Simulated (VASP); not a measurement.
# Mo2W3 (P-3m1) in VASP: single point with PBE

Aim: the single point of Mo2W3 with PBE.

All numbers are computed with VASP 6.6.1; they aren't measurements. Logs are shortened: lines on timing, memory, paths and dates and some standing lists are left out, and cuts for length are marked.

## (1) The cell of the first run

The structure is trigonal, space group P-3m1 (No. 164). The conventional cell has a = 4.374 Å, b = 4.374 Å, c = 5.387 Å, α = 90.00°, β = 90.00°, γ = 120.00°. Mo (site symmetry 3m) has 8 W at 2.63 to 2.76 Å and 3 Mo at 3.12 Å within 3.5 Å. Within 3.5 Å of W (site symmetry 3m) lie 5 Mo at 2.63 to 2.76 Å and 6 W at 3.05 to 3.13 Å. W (site symmetry -3m) has 6 Mo at 2.69 Å and 6 W at 3.13 Å within 3.5 Å.

The cell was generated, and may not be a known phase.

## (2) Single point, PBE

INCAR reads:

```
ALGO     = Normal         # electronic algorithm
EDIFF    = 1E-6           # SCF threshold, eV
ENCUT    = 500            # plane-wave cutoff, eV
GGA      = PE             # functional
GGA_COMPAT= False        
ISIF     = 2              # what is computed and relaxed
ISMEAR   = 0              # smearing method
LASPH    = True           # aspherical terms in the spheres
LCHARG   = False          # write CHGCAR
LREAL    = False          # projectors in reciprocal space
LWAVE    = False          # write WAVECAR
NBANDS   = 43             # bands
NELM     = 120            # most SCF steps
PREC     = Accurate       # precision mode
SIGMA    = 0.2            # smearing width, eV
```

KPOINTS reads:

```
k-points
0
Gamma
  5 5 3
```

POSCAR reads:

```
Mo2W3
1.0
    4.3735754564      0.0000000000      0.0000000000
   -2.1867877282      3.7876274506      0.0000000000
    0.0000000000      0.0000000000      5.3868344305
Mo W
2 3
Direct
    0.6666666667      0.3333333333      0.8293434915
    0.3333333333      0.6666666667      0.1706565085
    0.6666666667      0.3333333333      0.3417880036
    0.3333333333      0.6666666667      0.6582119964
    0.0000000000      0.0000000000      0.0000000000
```

Potentials or basis: VASP PAW PBE potentials, release 64 (Mo_sv, W_sv).

Command:

```
$ cat potpaw_PBE.64/Mo_sv/POTCAR potpaw_PBE.64/W_sv/POTCAR > POTCAR
$ mpirun -np 1 vasp_std > vasp.out
```

OUTCAR:

```text
EDIFF = 1E-6
   ENCUT = 500
   GGA = PE
   ISIF = 2
   ISMEAR = 0
   LASPH = True
   LREAL = False
   NELM = 120
   PREC = Accurate

 ion  position               nearest neighbor table
   1  0.667  0.333  0.829-   3 2.63   5 2.69   5 2.69   5 2.69   4 2.69   4 2.69   4 2.69   3 2.76
                             2 3.12   2 3.12   2 3.12
   2  0.333  0.667  0.171-   4 2.63   5 2.69   5 2.69   5 2.69   3 2.69   3 2.69   3 2.69   4 2.76
                             1 3.12   1 3.12   1 3.12
   3  0.667  0.333  0.342-   1 2.63   2 2.69   2 2.69   2 2.69   1 2.76   4 3.05   4 3.05   4 3.05
                             5 3.13   5 3.13   5 3.13
   4  0.333  0.667  0.658-   2 2.63   1 2.69   1 2.69   1 2.69   2 2.76   3 3.05   3 3.05   3 3.05
                             5 3.13   5 3.13   5 3.13
   5  0.000  0.000  0.000-   1 2.69   2 2.69   2 2.69   1 2.69   1 2.69   2 2.69   3 3.13   4 3.13
                             3 3.13   4 3.13   3 3.13   4 3.13

  LATTYP: Found a hexagonal cell.
 ALAT       =     4.3735754564
 C/A-ratio  =     1.2316774877

  Lattice vectors:

 A1 = (   4.3735754564,   0.0000000000,   0.0000000000)
 A2 = (  -2.1867877282,   3.7876274506,   0.0000000000)
 A3 = (   0.0000000000,   0.0000000000,   5.3868344305)

Analysis of symmetry for initial positions (statically):
=====================================================================
 Subroutine PRICEL returns:
 Original cell was already a primitive cell.

 Routine SETGRP: Setting up the symmetry group for a
 hexagonal supercell.

 Subroutine GETGRP returns: Found 12 space group operations
 (whereof 12 operations were pure point group operations)
 out of a pool of 24 trial point group operations.

The static configuration has the point symmetry D_3d.

Analysis of symmetry for dynamics (positions and initial velocities):
=====================================================================
 Subroutine PRICEL returns:
 Original cell was already a primitive cell.

 Routine SETGRP: Setting up the symmetry group for a
 hexagonal supercell.

 Subroutine GETGRP returns: Found 12 space group operations
 (whereof 12 operations were pure point group operations)
 out of a pool of 24 trial point group operations.

The dynamic configuration has the point symmetry D_3d.

 Subroutine INISYM returns: Found 12 space group operations
 (whereof 12 operations are pure point group operations),
 and found     1 'primitive' translations

----------------------------------------------------------------------------------------

                                     Primitive cell

  volume of cell :      89.2355

  direct lattice vectors                    reciprocal lattice vectors
     4.373575456  0.000000000  0.000000000     0.228645878  0.132008759  0.000000000
    -2.186787728  3.787627451  0.000000000     0.000000000  0.264017518  0.000000000
     0.000000000  0.000000000  5.386834431     0.000000000  0.000000000  0.185637783

  length of vectors
     4.373575456  4.373575456  5.386834431     0.264017518  0.264017518  0.185637783

  position of ions in fractional coordinates (direct lattice)
     0.666666667  0.333333333  0.829343491
     0.333333333  0.666666667  0.170656509
     0.666666667  0.333333333  0.341788004
     0.333333333  0.666666667  0.658211996
     0.000000000  0.000000000  0.000000000

  ion indices of the primitive-cell ions
   primitive index   ion index
                 1           1
                 2           2
                 3           3
                 4           4
                 5           5

----------------------------------------------------------------------------------------

 KPOINTS: k-points

Automatic generation of k-mesh.
 Grid dimensions read from file:
 generate k-points for:    5    5    3

 Generating k-lattice:

  Cartesian coordinates                     Fractional coordinates (reciprocal lattice)
     0.045729176  0.026401752  0.000000000     0.200000000 -0.000000000  0.000000000
     0.000000000  0.052803504  0.000000000     0.000000000  0.200000000  0.000000000
     0.000000000  0.000000000  0.061879261     0.000000000  0.000000000  0.333333333

  Length of vectors
     0.052803504  0.052803504  0.061879261

  Shift w.r.t. Gamma in fractional coordinates (k-lattice)
     0.000000000  0.000000000  0.000000000

 Subroutine IBZKPT returns following result:
 ===========================================

 Found     12 irreducible k-points:

 Following reciprocal coordinates:
            Coordinates               Weight
  0.000000  0.000000  0.000000      1.000000
  0.200000 -0.000000  0.000000      6.000000
  0.400000 -0.000000  0.000000      6.000000
  0.200000  0.200000  0.000000      6.000000
  0.400000  0.200000  0.000000      6.000000
  0.000000  0.000000  0.333333      2.000000
  0.200000 -0.000000  0.333333      6.000000
  0.000000  0.200000  0.333333      6.000000
  0.400000 -0.000000  0.333333      6.000000
  0.000000  0.400000  0.333333      6.000000
  0.200000  0.200000  0.333333     12.000000
  0.400000  0.200000  0.333333     12.000000
   k-points           NKPTS =     12   k-points in BZ     NKDIM =     12   number of bands    NBANDS=     43
   number of dos      NEDOS =    301   number of ions     NIONS =      5
   total plane-waves  NPLWV =  40960
   dimension x,y,z NGX =    32 NGY =   32 NGZ =   40
   dimension x,y,z NGXF=    64 NGYF=   64 NGZF=   80
   ions per type =               2   3
   NGX,Y,Z   is equivalent  to a cutoff of  12.16, 12.16, 12.34 a.u.
   NGXF,Y,Z  is equivalent  to a cutoff of  24.33, 24.33, 24.69 a.u.
 SYSTEM =  unknown system
   PREC   = accura    normal or accurate (medium, high low for compatibility)
   ISTART =      0    job   : 0-new  1-cont  2-samecut
   ICHARG =      2    charge: 1-file 2-atom 10-const
   ISPIN  =      1    spin polarized calculation?
   LNONCOLLINEAR =      F non collinear calculations
   LSORBIT =      F    spin-orbit coupling
   LASPH  =      T    aspherical Exc in radial PAW
   ENCUT  =  500.0 eV  36.75 Ry    6.06 a.u.   7.97  7.97  9.82*2*pi/ulx,y,z
   NELM   =    120;   NELMIN=  2; NELMDL= -5     # of ELM steps
   EDIFF  = 0.1E-05   stopping-criterion for ELM
   LREAL  =      F    real-space projection
   EDIFFG = 0.1E-04   stopping-criterion for IOM
   NSW    =      0    number of steps for IOM
   IBRION =     -1    ionic relax: 0-MD 1-quasi-New 2-CG
   NFREE  =      0    steps in history (QN), initial steepest desc. (CG)
   ISIF   =      2    stress and relaxation
   ISYM   =      2    0-nonsym 1-usesym 2-fastsym
   POTIM  = 0.5000    time-step for ionic-motion
   TEBEG  =    0.0;   TEEND  =   0.0 temperature during run
   PSTRESS=    0.0 pullay stress
   NELECT =      70.0000    total number of electrons
   NUPDOWN=      -1.0000    fix difference up-down
   EMIN   =  10.00;   EMAX   =-10.00  energy-range for DOS
   EFERMI =   0.00;   METHOD = LEGACY
   ISMEAR =     0;   SIGMA  =   0.20  broadening in eV -4-tet -1-fermi 0-gaus
   EFERMI_NEDOS =   21; number of points for ismear=-14 and -15
   IALGO  =     38    algorithm
   IMIX   =      4    mixing-type and parameters
     AMIX     =   0.40;   BMIX     =  1.00
     AMIX_MAG =   1.60;   BMIX_MAG =  1.00
  volume/ion in A,a.u.               =      17.85       120.44
  Fermi-wavevector in a.u.,A,eV,Ry     =   1.509831  2.853167 31.015701  2.279590
  Thomas-Fermi vector in A             =   2.620101
   LORBIT       =      0    0 simple, 1 ext, 2 COOP (PROOUT), +10 PAW based schemes
   GGA     = PE    functional components
   LHFCALC =     F    Hartree Fock is set to
   AEXX    =    0.0000 exact exchange contribution
   IVDW    =     0    specifies the selected vdW correction
   LEPSILON=     F    determine dielectric tensor
   LRPA    =     F    only Hartree local field effects (RPA)
 non-spin polarized calculation
 Gauss-broadening in eV      SIGMA  =   0.20
  energy-cutoff  :      500.00
  volume of cell :       89.24
 maximum number of plane-waves:      2273
 NGX is ok and might be reduce to    32

 number of electron      69.9999996 magnetization

 Free energy of the ion-electron system (eV)
  ---------------------------------------------------
  ext. energy  EPLUGINS =         0.00000000
  ---------------------------------------------------
  free energy    TOTEN  =       -57.53018291 eV

  energy without entropy =      -57.42483540  energy(sigma->0) =      -57.47750915

 E-fermi :   9.7310     XC(G=0): -12.6755

 val. band max:        9.7174009798   @ k =   0.0000   0.4000   0.3333
 cond. band min:       9.7391039490   @ k =   0.4000  -0.0000   0.3333
 fundamental gap:      0.0217029692
 Fermi energy:         9.7310251284

 k-point     1 :       0.0000    0.0000    0.0000
  band No.  band energies     occupation
      1     -64.3270      2.00000
      2     -64.1672      2.00000
      3     -64.1455      2.00000
      4     -50.7212      2.00000
      5     -50.6884      2.00000
      6     -28.5874      2.00000
[... 35 lines left out ...]
     42      12.7023      0.00000
     43      13.1314      0.00000

 k-point     2 :       0.2000   -0.0000    0.0000
  band No.  band energies     occupation
      1     -64.3266      2.00000
      2     -64.1655      2.00000
      3     -64.1473      2.00000
      4     -50.7192      2.00000
      5     -50.6916      2.00000
      6     -28.6372      2.00000
[... 35 lines left out ...]
     42      12.5035      0.00000
     43      13.0104      0.00000

 k-point     3 :       0.4000   -0.0000    0.0000
  band No.  band energies     occupation
      1     -64.3259      2.00000
      2     -64.1614      2.00000
      3     -64.1515      2.00000
      4     -50.7142      2.00000
      5     -50.6986      2.00000
      6     -28.6752      2.00000
[... 35 lines left out ...]
     42      12.3173      0.00000
     43      12.5043      0.00000

 k-point     4 :       0.2000    0.2000    0.0000
  band No.  band energies     occupation
      1     -64.3261      2.00000
      2     -64.1624      2.00000
      3     -64.1505      2.00000
      4     -50.7154      2.00000
      5     -50.6970      2.00000
      6     -28.6697      2.00000
[... 35 lines left out ...]
     42      12.3734      0.00000
     43      12.7573      0.00000

 k-point     5 :       0.4000    0.2000    0.0000
  band No.  band energies     occupation
      1     -64.3257      2.00000
      2     -64.1588      2.00000
      3     -64.1542      2.00000
      4     -50.7104      2.00000
      5     -50.7029      2.00000
      6     -28.6640      2.00000
[... 35 lines left out ...]
     42      12.1342      0.00000
     43      12.7756      0.00000

 k-point     6 :       0.0000    0.0000    0.3333
  band No.  band energies     occupation
      1     -64.3269      2.00000
      2     -64.1676      2.00000
      3     -64.1451      2.00000
      4     -50.7229      2.00000
      5     -50.6876      2.00000
      6     -28.5890      2.00000
[... 35 lines left out ...]
     42      12.6106      0.00000
     43      12.6106      0.00000

 k-point     7 :       0.2000   -0.0000    0.3333
  band No.  band energies     occupation
      1     -64.3265      2.00000
      2     -64.1658      2.00000
      3     -64.1471      2.00000
      4     -50.7208      2.00000
      5     -50.6909      2.00000
      6     -28.6080      2.00000
[... 35 lines left out ...]
     42      12.6518      0.00000
     43      12.8598      0.00000

 k-point     8 :       0.0000    0.2000    0.3333
  band No.  band energies     occupation
      1     -64.3265      2.00000
      2     -64.1658      2.00000
      3     -64.1470      2.00000
      4     -50.7208      2.00000
      5     -50.6909      2.00000
      6     -28.6188      2.00000
[... 35 lines left out ...]
     42      12.5494      0.00000
     43      12.7147      0.00000

 k-point     9 :       0.4000   -0.0000    0.3333
  band No.  band energies     occupation
      1     -64.3259      2.00000
      2     -64.1614      2.00000
      3     -64.1516      2.00000
      4     -50.7152      2.00000
      5     -50.6985      2.00000
      6     -28.6435      2.00000
[... 35 lines left out ...]
     42      12.2940      0.00000
     43      12.5233      0.00000

 k-point    10 :       0.0000    0.4000    0.3333
  band No.  band energies     occupation
      1     -64.3259      2.00000
      2     -64.1615      2.00000
      3     -64.1515      2.00000
      4     -50.7152      2.00000
      5     -50.6985      2.00000
      6     -28.6469      2.00000
[... 35 lines left out ...]
     42      12.2676      0.00000
     43      12.4119      0.00000

 k-point    11 :       0.2000    0.2000    0.3333
  band No.  band energies     occupation
      1     -64.3260      2.00000
      2     -64.1625      2.00000
      3     -64.1504      2.00000
      4     -50.7166      2.00000
      5     -50.6968      2.00000
      6     -28.6400      2.00000
[... 35 lines left out ...]
     42      12.4991      0.00000
     43      12.8111      0.00000

 k-point    12 :       0.4000    0.2000    0.3333
  band No.  band energies     occupation
      1     -64.3257      2.00000
      2     -64.1588      2.00000
      3     -64.1542      2.00000
      4     -50.7112      2.00000
      5     -50.7031      2.00000
      6     -28.6492      2.00000
[... 35 lines left out ...]
     42      12.4810      0.00000
     43      12.6731      0.00000

------------------------ aborting loop because EDIFF is reached ----------------------------------------

  FORCE on cell =-STRESS in cart. coord.  units (eV):
  Direction    XX          YY          ZZ          XY          YZ          ZX
  --------------------------------------------------------------------------------------
  -------------------------------------------------------------------------------------
  Total        0.2323670      0.2323670      0.2622781     -0.0000000     -0.0000000      0.0000000
  in kB        4.1720310      4.1720310      4.7090702     -0.0000000     -0.0000000      0.0000000
  external PRESSURE =       4.3510441 kB  Pullay stress =       0.0000000 kB

 VOLUME and BASIS-vectors are now :
 -----------------------------------------------------------------------------
  energy-cutoff  :      500.00
  volume of cell :       89.24
      direct lattice vectors                 reciprocal lattice vectors
     4.373575456  0.000000000  0.000000000     0.228645878  0.132008759  0.000000000
    -2.186787728  3.787627451  0.000000000     0.000000000  0.264017518  0.000000000
     0.000000000  0.000000000  5.386834431     0.000000000  0.000000000  0.185637783

 POSITION                                       TOTAL-FORCE (eV/Angst)
 -----------------------------------------------------------------------------------
      2.18679      1.26254      4.46754        -0.000000      0.000000      0.000096
     -0.00000      2.52508      0.91930         0.000000     -0.000000     -0.000096
      2.18679      1.26254      1.84116        -0.000000      0.000000     -0.004111
     -0.00000      2.52508      3.54568         0.000000     -0.000000      0.004111
      0.00000      0.00000      0.00000         0.000000      0.000000     -0.000000
 -----------------------------------------------------------------------------------
    total drift:                               -0.000000      0.000000      0.000000

  FREE ENERGIE OF THE ION-ELECTRON SYSTEM (eV)
  ---------------------------------------------------
  free  energy   TOTEN  =       -57.5301829058 eV

  energy  without entropy=      -57.4248354026  energy(sigma->0) =      -57.47750915
```

Run time: 40 s. Hardware: 1 thread of AMD EPYC 7R43 (Zen 3), shared host; peak memory 0.17 GiB.

Results:

- Free energy: -57.5302 eV
- Pressure: 0.4 GPa
- Largest force: 0.004 eV/Å
- Band gap on the k mesh: zero (bands 35 and 36 overlap by 0.40 eV)

Forces in eV/Å, atoms in the order of the input:
```
Mo   0.000  0.000  0.000
Mo   0.000  0.000  0.000
W    0.000  0.000 -0.004
W    0.000  0.000  0.004
W    0.000  0.000  0.000
```

Levels at points of the mesh, in eV from the Fermi level:
```
           k point  band 33  band 34  band 35  band 36  band 37  band 38
(0.00, 0.00, 0.00)    -1.86    -1.15    -1.15     1.41     1.41     1.89
```

Caveat: the k points lie up to 0.39 Å⁻¹ apart; spin-orbit coupling is left out, which moves the levels of the heavy elements.

The gap in the log of VASP goes by the Fermi energy; the results here count the filled bands.